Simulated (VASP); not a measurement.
Runs of VASP 6.6.1 on CmP. The structure is that of space group P-6m2 (No. 187), or close to it. The cells are those of the table. 

| task | cell | k mesh | cutoff (eV) | gap on the mesh (eV) | pressure (GPa) | moment (μB) |
| --- | --- | --- | --- | --- | --- | --- |
| single point | a = 4.137, b = 4.137, c = 4.037 Å, angles 90.0, 90.0, 120.0°, 2 atoms | 6 × 6 × 6 | 520 | none | -9.6 | (a) |
| single point | a = 4.031, b = 4.031, c = 3.645 Å, angles 90.0, 90.0, 120.0°, 2 atoms | 6 × 6 × 6 | 520 | none | -1.6 | (b) |
| single point | a = 3.997, b = 3.997, c = 3.630 Å, angles 90.0, 90.0, 120.0°, 2 atoms | 8 × 8 × 8 | 520 | none | -0.1 | 7.03 |
| relaxation of shape and atoms at fixed volume | relaxed from a = 3.997, b = 3.997, c = 3.630 Å, angles 90.0, 90.0, 120.0°, 2 atoms | 8 × 8 × 8 | 600 | none | 0.0 | 7.03 |

Alike in all rows: level PBE+U; potentials or basis VASP PAW PBE potentials, release 64 (Cm, P); spin collinear; Cm f U = 4.0 eV; smearing gaussian 0.05 eV.

**Question.** Fill in the values left out.

**Answer.** (a) 7.00; (b) 7.06.

Caveats: the magnetic or orbital state may not be the lowest; spin-orbit coupling is left out, which moves the levels of the heavy elements; the U is typed as a test and isn't derived for this compound; the stress differs along the axes, from -16 to -6 GPa (at least some runs).

A k mesh can miss the band edges, and the runs leave out spin-orbit coupling on Cm.

A gap of «none» marks levels without a gap at the run's occupations.

Wall times with 2 atoms in the input: PBE+U single point (3 runs), 45 to 90 s each; PBE+U cell relaxation, 66 s. They ran on one MPI rank of Intel Xeon 6975P-C (Granite Rapids). Launch command: `mpirun -np 1 vasp_std > vasp.out`. The times give a sense of scale, and aren't a controlled comparison. The hosts were shared with other jobs.
